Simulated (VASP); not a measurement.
MgO: single point with LDA

Crystal: MgO.

```
Mg O
1.0
     0.00000    2.10113    2.06830
     2.10113    0.00000    2.06830
     2.10113    2.10113    0.00000
Mg O
1 1
Direct
  0.00000 0.00000 0.00000
  0.50000 0.50000 0.50000
```

| Quantity | Value |
| --- | --- |
| Program | VASP 6.6.1 |
| Task | single point |
| Functional | LDA |
| Potentials or basis | VASP PAW LDA potentials, release 64 (Mg, O) |
| Cutoff | 600 eV |
| k mesh | 8 × 8 × 8 |
| Occupations | gaussian, width 0.01 eV |
| Spin | no spin polarisation |
| Dipole correction | no |
| Further INCAR settings | ALGO = Normal; EDIFF = 1e-06; NBANDS = 11 |

The pressure is -4.4 GPa and the band gap on the k mesh is 4.87 eV.

Stress tensor (GPa, compression positive):
```
-5.54  0.00  0.00
 0.00 -5.54  0.00
 0.00  0.00 -2.09
```

Levels at points of the mesh, in eV from the valence-band top:
| k point | band 2 | band 3 | band 4 | band 5 | band 6 | band 7 |
| --- | --- | --- | --- | --- | --- | --- |
| (0.00, 0.00, 0.00) | -0.04 | 0.00 | 0.00 | 4.87 | 15.59 | 15.59 |
| (0.50, 0.00, 0.00) | -4.81 | -0.72 | -0.69 | 7.86 | 12.64 | 16.04 |
| (0.50, 0.50, 0.00) | -4.22 | -1.46 | -1.46 | 8.79 | 9.92 | 13.26 |
| (0.50, 0.00, 0.50) | -4.28 | -1.44 | -1.34 | 8.96 | 9.95 | 13.05 |

Run time: 11 s on 1 thread of Intel Xeon 8481C, with other jobs on the host, peak memory 0.14 GiB.

Caveat: the cell stands under tension.
